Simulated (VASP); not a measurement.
Set up this calculation in VASP 6.6.1, as the native input.

| Item | Value |
| --- | --- |
| Task | single point |
| Functional | PBE |
| Dispersion | D3(BJ) |
| Potentials or basis | VASP PAW PBE potentials, release 64 (O, H) |
| Cutoff | 520 eV |
| k mesh | 1 × 1 × 1 |
| Occupations | gaussian, width 0.01 eV |
| Spin | no spin polarisation |
| Dipole correction | no |
| Further INCAR settings | ALGO = Normal; EDIFF = 1e-06; NBANDS = 11; NELMDL = -8 |

The structure of OH2 lies in POSCAR:

```
H2O
1.0
   11.0000000000      0.0000000000      0.0000000000
    0.0000000000     11.5000000000      0.0000000000
    0.0000000000      0.0000000000     12.0000000000
O H
1 2
Direct
    0.5000000000      0.5000000000      0.5248667963
    0.5000000000      0.5664497102      0.4751434977
    0.5000000000      0.4335502898      0.4751434977
```

The input as run:

INCAR

```
SYSTEM = H2O
ALGO = Normal
EDIFF = 1E-6
ENCUT = 520
GGA = PE
GGA_COMPAT = .False.
ISIF = 2
ISMEAR = 0
IVDW = 12
LASPH = .True.
LCHARG = .False.
LREAL = .False.
LWAVE = .False.
NBANDS = 11
NELM = 120
NELMDL = -8
PREC = Accurate
SIGMA = 0.01
```

KPOINTS

```
k-points
0
Gamma
  1 1 1
  0 0 0
```

Potentials or basis: VASP PAW PBE potentials, release 64 (O, H).

Run with:

```sh
$ cat potpaw_PBE.64/O/POTCAR potpaw_PBE.64/H/POTCAR > POTCAR
$ mpirun -np 1 vasp_gam > vasp.out
```

It gave:

```json
{
  "Largest force": "0.133 eV/Å",
  "Gap between the frontier levels": "6.20 eV",
  "Dispersion energy per atom": "-0.003 eV"
}
```

It took 91 s on 1 thread of Intel Xeon 8481C, with other jobs on the host, peak memory 1.1 GiB.
